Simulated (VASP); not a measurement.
Runs of VASP 6.6.1 on TiCo2. The structure is that of space group Fd-3m (No. 227), or close to it. The cells are those of the table. 

```csv
task,spin,cell,k mesh,cutoff (eV),smearing,second try,gap on the mesh (eV),pressure (GPa),moment (μB)
single point,off,"a = 4.633 Å, angles 60.0°, 6 atoms",10 × 10 × 10,550,gaussian 0.1 eV,not_converged,none,-0.7,-
relaxation of cell and atoms,collinear,"relaxed from a = 4.633 Å, angles 60.0°, 6 atoms",10 × 10 × 10,600,gaussian 0.1 eV,-,none,0.0,0.00
single point,off,"a = 4.640 Å, angles 60.0°, 6 atoms",10 × 10 × 10,520,fermi-dirac 0.15 eV,-,none,-0.7,-
single point,"collinear, ferrimagnetic start","a = 4.633 Å, angles 60.0°, 6 atoms",6 × 6 × 6,520,gaussian 0.1 eV,-,none,(a),0.11
```

Alike in all rows: level PBEsol; potentials or basis VASP PAW PBE potentials, release 64 (Ti_sv, Co).

Problem. Fill in the values left out.

Solution. (a) -0.6.

Caveats: the PAW data sets were made with another functional, which shifts forces and pressure a little; the moments typed at the start vanished in this run (at least some runs).

A gap of «none» marks levels without a gap at the run's occupations.

Wall times with 6 atoms in the input: PBEsol single point (3 runs), 2.5 to 8 min each on 1 to 4 MPI ranks; PBEsol cell relaxation, 3.6 min on 4 MPI ranks. They ran on various AMD EPYC and Intel Xeon processors. Launch command of the longest: `mpirun -np 1 vasp_std > vasp.out`. Each time covers all that its run computed. The hosts were shared with other jobs.
